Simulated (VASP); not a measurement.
AlP, 2 atoms in the cell. The cell holds a slab with vacuum, 2 atoms: a = 3.946 Å, b = 3.946 Å, c = 28.000 Å, α = 90.00°, β = 90.00°, γ = 120.00°. 

| Property | Result |
| --- | --- |
| Program | VASP 6.6.1 |
| Task | single point |
| Functional | PBE |
| Potentials or basis | VASP PAW PBE potentials, release 64 (Al, P) |
| Cutoff | 400 eV |
| k mesh | 9 × 9 × 1 |
| Occupations | gaussian, width 0.02 eV |
| Spin | no spin polarisation |
| Dipole correction | yes |
| Further INCAR settings | ALGO = Normal; EDIFF = 1e-06; NBANDS = 11; NELMDL = -8 |

Potentials or basis: VASP PAW PBE potentials, release 64 (Al, P).

The run is started by

```console
$ cat potpaw_PBE.64/Al/POTCAR potpaw_PBE.64/P/POTCAR > POTCAR
$ mpirun -np 1 vasp_std > vasp.out
```

Hardware: 1 thread of Intel(R) Xeon(R) Processor (Emerald Rapids), on a shared host.

**Question.** Estimate the wall time of this run.

**Answer.** Run time: 78 s on 1 thread of Intel(R) Xeon(R) Processor (Emerald Rapids), with other jobs on the host, peak memory 0.36 GiB. Counts: scf iterations 25, k points 12.
